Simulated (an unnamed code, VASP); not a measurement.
**GeSb4Te4: VASP beside the unnamed code**

INCAR

```
SYSTEM = GeSb4Te4
PREC = Accurate ; ENCUT = 520
EDIFF = 1E-7 ; ISMEAR = 0
SIGMA = 0.03 ; LREAL = .False.
LASPH = .True. ; NELM = 60
ALGO = Normal ; ISIF = 2
LWAVE = .False. ; LCHARG = .False.
GGA = PE ; NBANDS = 39
```

KPOINTS

```
Automatic mesh
0
Gamma
  9 9 2
  0 0 0
```

The input POSCAR:

```
GeSb4Te4
1.0
   -4.3299846501      0.0000000000      0.0000000000
   -2.1649923251     -3.7498767050      0.0000000000
   -5.4122643134     -3.1247722582     17.6486093019
Ge Sb Te
1 4 4
Direct
   -0.5158543650     -0.5158543650      0.6190500000
    0.1973811058      0.1973811058      0.1631491990
    0.6042101642      0.6042101642      0.0749508010
    0.3251650349      0.3251650349      0.4098183509
   -0.3568737649     -0.3568737649      0.8282816491
   -0.1029562801     -0.1029562801      0.5235684789
    0.0712475501      0.0712475501      0.7145315211
    0.7391631725      0.7391631725      0.3130167137
   -0.7708719025     -0.7708719025      0.9250832863
```

Input for the unnamed code:

```yaml
crystal:
  lattice:
    - [-4.3299846501, 0.0, 0.0]
    - [-2.1649923251, -3.749876705, 0.0]
    - [-5.4122643134, -3.1247722582, 17.6486093019]
  atoms:
    - { symbol: Ge, position: [-0.515854365, -0.515854365, 0.61905] }
    - { symbol: Sb, position: [0.1973811058, 0.1973811058, 0.163149199] }
    - { symbol: Sb, position: [0.6042101642, 0.6042101642, 0.074950801] }
    - { symbol: Sb, position: [0.3251650349, 0.3251650349, 0.4098183509] }
    - { symbol: Sb, position: [-0.3568737649, -0.3568737649, 0.8282816491] }
    - { symbol: Te, position: [-0.1029562801, -0.1029562801, 0.5235684789] }
    - { symbol: Te, position: [0.0712475501, 0.0712475501, 0.7145315211] }
    - { symbol: Te, position: [0.7391631725, 0.7391631725, 0.3130167137] }
    - { symbol: Te, position: [-0.7708719025, -0.7708719025, 0.9250832863] }
basis:
  ecutwfc: 420
kpoints:
  mp_grid: { grid: [9, 9, 2] }
hamiltonian:
  xc: pbe
scf:
  occupations: { method: gaussian, width: 0.03 }
output:
  forces: true
  stress: true
  eigenvalues: true
```

Alike in both runs: task single point; functional PBE; k mesh 9 × 9 × 2; occupations gaussian, width 0.03 eV; no spin polarisation.

|  | VASP | unnamed code |
| --- | --- | --- |
| version | VASP 6.6.1 | unnamed code |
| potentials or method | VASP PAW PBE potentials, release 64 (Ge_d, Sb, Te) | scalar-relativistic, plane waves, PAW |
| plane-wave cutoff (eV) | 520 | 420 |
| valence electrons in the cell | 58 | 138 |

|  | VASP | unnamed code | unnamed code less VASP |
| --- | --- | --- | --- |
| gap on the k mesh at the Fermi level (eV) | 0.12 | 0.11 | -0.004 |
| least direct gap on the mesh (eV) | 0.12 | 0.11 | -0.004 |
| pressure (GPa) | 0.3 | 0.3 | 0.00 |
| traceless stress, the component that is largest in VASP (GPa) | 0.43 | 0.43 | +0.002 |
| rms of the force components (eV/Å) | 0.085 | 0.086 | +0.0009 |

Atom by atom the forces differ by 0.017 eV/Å (rms over components). VASP's potentials hold 58 valence electrons a cell and the unnamed code's 138, so a difference there can come from the potentials and not from the codes.

Neither program's run includes spin-orbit coupling.

Time and hardware:

|  | VASP | unnamed code |
| --- | --- | --- |
| wall time | not given | 20 s |
| run on | 1 core | 2 threads |
| processor | Intel Xeon 8259CL | AMD EPYC 9R45 (Zen 5) |
| launch command | `mpirun -np 1 vasp_std > vasp.out` | `dft run input.yaml --threads 2 --pin off --max-ram 5120MiB --backend cpu --events-out ev --progress --plain --runs-dir out` |

Each run was timed once on a shared host, so it is rough. A run may also have computed things that aren't shown. The unnamed code was a development build.
